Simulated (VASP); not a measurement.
# Be2CdSe3 (P4/mmm) in VASP: a series of runs, part 2 of 2

VASP 6.6.1.

### 3 Single point, PBE

This run uses another cell than the first one, of 21.62 Å³/atom.

Contents of INCAR:

```
SYSTEM = Be2CdSe3
PREC = Accurate ; ENCUT = 600
EDIFF = 1E-6 ; ISMEAR = 0
SIGMA = 0.15 ; LREAL = .FALSE.
LASPH = .TRUE. ; NELM = 120
ALGO = Normal ; ISIF = 2
LWAVE = .FALSE. ; LCHARG = .FALSE.
GGA = PE ; NBANDS = 26
GGA_COMPAT = .FALSE.
```

Contents of KPOINTS:

```
regular mesh
0
G
  2 2 3
  0 0 0
```

Contents of POSCAR:

```
Be2CdSe3
1.0
    5.0051842958      0.0000000000      0.0000000000
    0.0000000000      5.0051842958      0.0000000000
    0.0000000000      0.0000000000      5.1791523907
Be Cd Se
2 1 3
Direct
    0.0000000000      0.5000000000      0.5000000000
    0.5000000000      0.0000000000      0.5000000000
    0.0000000000      0.0000000000      0.5000000000
    0.5000000000      0.5000000000      0.0000000000
    0.0000000000      0.0000000000      0.0000000000
    0.5000000000      0.5000000000      0.5000000000
```

Potentials or basis: VASP PAW PBE potentials, release 64 (Be, Cd, Se).

The run is started by

```sh
cat potpaw_PBE.64/Be/POTCAR potpaw_PBE.64/Cd/POTCAR potpaw_PBE.64/Se/POTCAR > POTCAR
mpirun -np 1 vasp_std > vasp.out
```

OUTCAR:

```text
SYSTEM = Be2CdSe3
   PREC = Accurate
   ENCUT = 600
   EDIFF = 1E-6
   ISMEAR = 0
   LREAL = .FALSE.
   LASPH = .TRUE.
   NELM = 120
   ISIF = 2
   GGA = PE

 ion  position               nearest neighbor table
   1  0.000  0.500  0.500-   3 2.50   6 2.50   3 2.50   6 2.50
   2  0.500  0.000  0.500-   3 2.50   6 2.50   6 2.50   3 2.50
   3  0.000  0.000  0.500-   1 2.50   2 2.50   1 2.50   2 2.50   5 2.59   5 2.59
   4  0.500  0.500  0.000-   6 2.59   6 2.59
   5  0.000  0.000  0.000-   3 2.59   3 2.59
   6  0.500  0.500  0.500-   1 2.50   2 2.50   2 2.50   1 2.50   4 2.59   4 2.59

  LATTYP: Found a simple tetragonal cell.
 ALAT       =     5.0051842958
 C/A-ratio  =     1.0347575803

  Lattice vectors:

 A1 = (   5.0051842958,   0.0000000000,   0.0000000000)
 A2 = (   0.0000000000,   5.0051842958,   0.0000000000)
 A3 = (   0.0000000000,   0.0000000000,   5.1791523907)

Analysis of symmetry for initial positions (statically):
=====================================================================
 Subroutine PRICEL returns:
 Original cell was already a primitive cell.

 Routine SETGRP: Setting up the symmetry group for a
 simple tetragonal supercell.

 Subroutine GETGRP returns: Found 16 space group operations
 (whereof 16 operations were pure point group operations)
 out of a pool of 16 trial point group operations.

The static configuration has the point symmetry D_4h.

Analysis of symmetry for dynamics (positions and initial velocities):
=====================================================================
 Subroutine PRICEL returns:
 Original cell was already a primitive cell.

 Routine SETGRP: Setting up the symmetry group for a
 simple tetragonal supercell.

 Subroutine GETGRP returns: Found 16 space group operations
 (whereof 16 operations were pure point group operations)
 out of a pool of 16 trial point group operations.

The dynamic configuration has the point symmetry D_4h.
[... 109 lines left out ...]
  volume/ion in A,a.u.               =      21.62       145.93
  Fermi-wavevector in a.u.,A,eV,Ry     =   1.047615  1.979704 14.932343  1.097496
  Thomas-Fermi vector in A             =   2.182502
   LORBIT       =      0    0 simple, 1 ext, 2 COOP (PROOUT), +10 PAW based schemes
   GGA     = PE    functional components
   LHFCALC =     F    Hartree Fock is set to
   AEXX    =    0.0000 exact exchange contribution
   IVDW    =     0    specifies the selected vdW correction
   LEPSILON=     F    determine dielectric tensor
   LRPA    =     F    only Hartree local field effects (RPA)
 non-spin polarized calculation
 Gauss-broadening in eV      SIGMA  =   0.15
  energy-cutoff  :      600.00
  volume of cell :      129.75
 maximum number of plane-waves:      4348
 NGX is ok and might be reduce to    40

 number of electron      34.0000005 magnetization

 Free energy of the ion-electron system (eV)
  ---------------------------------------------------
  ext. energy  EPLUGINS =         0.00000000
  ---------------------------------------------------
  free energy    TOTEN  =       -14.64584633 eV

  energy without entropy =      -14.57837755  energy(sigma->0) =      -14.61211194

 E-fermi :   2.9288     XC(G=0):  -9.3199

 val. band max:        2.8666080400   @ k =   0.5000   0.0000   0.0000
 cond. band min:       2.9337360947   @ k =   0.5000   0.5000   0.0000
 fundamental gap:      0.0671280548
 Fermi energy:         2.9287701619

 k-point     1 :       0.0000    0.0000    0.0000
  band No.  band energies     occupation
      1     -12.2744      2.00000
      2     -10.0131      2.00000
      3      -8.3216      2.00000
      4      -6.2056      2.00000
      5      -5.9039      2.00000
      6      -5.9039      2.00000
[... 163 lines left out ...]
     25       8.2180      0.00000
     26       9.1652      0.00000

------------------------ aborting loop because EDIFF is reached ----------------------------------------

  FORCE on cell =-STRESS in cart. coord.  units (eV):
  Direction    XX          YY          ZZ          XY          YZ          ZX
  --------------------------------------------------------------------------------------
  -------------------------------------------------------------------------------------
  Total        0.1389393      0.1389393      0.1197941      0.0000000     -0.0000000     -0.0000000
  in kB        1.7156825      1.7156825      1.4792693      0.0000000     -0.0000000     -0.0000000
  external PRESSURE =       1.6368781 kB  Pullay stress =       0.0000000 kB

 VOLUME and BASIS-vectors are now :
 -----------------------------------------------------------------------------
  energy-cutoff  :      600.00
  volume of cell :      129.75
      direct lattice vectors                 reciprocal lattice vectors
     5.005184296  0.000000000  0.000000000     0.199792843  0.000000000  0.000000000
     0.000000000  5.005184296  0.000000000     0.000000000  0.199792843  0.000000000
     0.000000000  0.000000000  5.179152391     0.000000000  0.000000000  0.193081787

 POSITION                                       TOTAL-FORCE (eV/Angst)
 -----------------------------------------------------------------------------------
      0.00000      2.50259      2.58958         0.000000      0.000000      0.000000
      2.50259      0.00000      2.58958         0.000000      0.000000      0.000000
      0.00000      0.00000      2.58958         0.000000      0.000000      0.000000
      2.50259      2.50259      0.00000         0.000000      0.000000      0.000000
      0.00000      0.00000      0.00000         0.000000      0.000000      0.000000
      2.50259      2.50259      2.58958         0.000000      0.000000      0.000000
 -----------------------------------------------------------------------------------
    total drift:                                0.000000     -0.000000     -0.000000

  FREE ENERGIE OF THE ION-ELECTRON SYSTEM (eV)
  ---------------------------------------------------
  free  energy   TOTEN  =       -14.6458463260 eV

  energy  without entropy=      -14.5783775501  energy(sigma->0) =      -14.61211194
```

OSZICAR:

```text
N       E                     dE             d eps       ncg     rms          rms(c)
DAV:   1     0.180521484997E+03    0.18052E+03   -0.15785E+04   312   0.127E+03
DAV:   2    -0.287893522513E+01   -0.18340E+03   -0.17327E+03   384   0.253E+02
DAV:   3    -0.151035588916E+02   -0.12225E+02   -0.11862E+02   382   0.631E+01
DAV:   4    -0.152551541735E+02   -0.15160E+00   -0.15101E+00   360   0.728E+00
DAV:   5    -0.152566677928E+02   -0.15136E-02   -0.15130E-02   378   0.728E-01    0.734E+00
DAV:   6    -0.148322938491E+02    0.42437E+00   -0.18844E+00   376   0.119E+01    0.662E+00
DAV:   7    -0.146611235274E+02    0.17117E+00   -0.46386E-01   330   0.374E+00    0.410E+00
DAV:   8    -0.146650030962E+02   -0.38796E-02   -0.22173E-01   358   0.204E+00    0.807E-01
DAV:   9    -0.146459940949E+02    0.19009E-01   -0.42758E-02   342   0.118E+00    0.230E-01
DAV:  10    -0.146457451751E+02    0.24892E-03   -0.39396E-03   344   0.367E-01    0.112E-01
DAV:  11    -0.146458599355E+02   -0.11476E-03   -0.57181E-04   346   0.110E-01    0.338E-02
DAV:  12    -0.146458508615E+02    0.90739E-05   -0.61635E-05   362   0.384E-02    0.148E-02
DAV:  13    -0.146458470279E+02    0.38336E-05   -0.15486E-05   348   0.243E-02    0.685E-03
DAV:  14    -0.146458463260E+02    0.70191E-06   -0.25052E-06   310   0.922E-03
   1 F= -.14645846E+02 E0= -.14612112E+02  d E =-.674688E-01
```

stdout:

```text
POSCAR found type information on POSCAR BeCdSe
 POSCAR found :  3 types and       6 ions
 scaLAPACK will be used
 LDA part: xc-table for (Slater+PW92), standard interpolation
 POSCAR, INCAR and KPOINTS ok, starting setup
 FFT: planning ... GRIDC
 FFT: planning ... GRID_SOFT
 FFT: planning ... GRID
 WAVECAR not read
 entering main loop
```

Wall time 30 s (1 thread of Intel Xeon (Emerald Rapids), shared host); peak memory 0.24 GiB.

Results:

```
Free energy            : -14.6458 eV
Pressure               : 0.2 GPa
Band gap on the k mesh : zero (bands 17 and 18 overlap by 0.83 eV)
```

Levels at points of the mesh, in eV from the Fermi level:
| k point | band 14 | band 15 | band 16 | band 17 | band 18 | band 19 | band 20 | band 21 | band 22 | band 23 |
| --- | --- | --- | --- | --- | --- | --- | --- | --- | --- | --- |
| (0.00, 0.00, 0.00) | -2.03 | -2.03 | -0.44 | -0.37 | -0.37 | 1.97 | 1.97 | 3.32 | 3.48 | 3.94 |
| (0.50, 0.00, 0.00) | -2.34 | -1.85 | -0.78 | -0.31 | -0.06 | 0.87 | 2.31 | 2.88 | 2.90 | 3.21 |
| (0.50, 0.50, 0.00) | -2.32 | -2.32 | 0.00 | 0.00 | 1.59 | 1.59 | 2.66 | 2.66 | 3.04 | 3.29 |

Caveat: the k points lie up to 0.63 Å⁻¹ apart, too coarse for converged energies and pressures of a metal.

The gap in the log of VASP goes by the Fermi energy; the results here count the filled bands.